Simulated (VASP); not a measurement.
Wanted: the native input for a VASP 6.6.1 run.

```
Task                   : single point
Functional             : PBEsol
Potentials or basis    : VASP PAW PBE potentials, release 64 (Ca_sv)
Cutoff                 : 500 eV
k mesh                 : 16 × 16 × 16
Occupations            : fermi-dirac, width 0.15 eV
Spin                   : no spin polarisation
Dipole correction      : no
Further INCAR settings : ALGO = Normal; EDIFF = 1e-06; NBANDS = 11
```

The structure of Ca lies in POSCAR:

```
Ca
1.0
    0.0000000000      2.7297383931      2.7297383931
    2.7297383931      0.0000000000      2.7297383931
    2.7297383931      2.7297383931      0.0000000000
Ca
1
Direct
    0.0000000000      0.0000000000      0.0000000000
```

The input as run:

INCAR

```
SYSTEM = Ca
PREC = Accurate
ENCUT = 500
EDIFF = 1E-6
ISMEAR = -1
SIGMA = 0.15
LREAL = .FALSE.
LASPH = .TRUE.
NELM = 120
ALGO = Normal
ISIF = 2
LWAVE = .FALSE.
LCHARG = .FALSE.
GGA = PS
NBANDS = 11
GGA_COMPAT = .FALSE.
```

KPOINTS

```
regular mesh
0
G
  16 16 16
  0 0 0
```

Potentials or basis: VASP PAW PBE potentials, release 64 (Ca_sv).

Command:

```bash
$ cat potpaw_PBE.64/Ca_sv/POTCAR > POTCAR
$ mpirun -np 1 vasp_std > vasp.out
```

Results of the run:

| Item | Value |
| --- | --- |
| Pressure | 0.0 GPa |
| Band gap on the k mesh | zero (bands 5 and 6 overlap by 0.31 eV) |

Caveat: the PAW data sets were made with another functional, which shifts forces and pressure a little.

It took 31 s on 1 thread of Intel Xeon 8481C, on a shared host, peak memory 0.2 GiB.
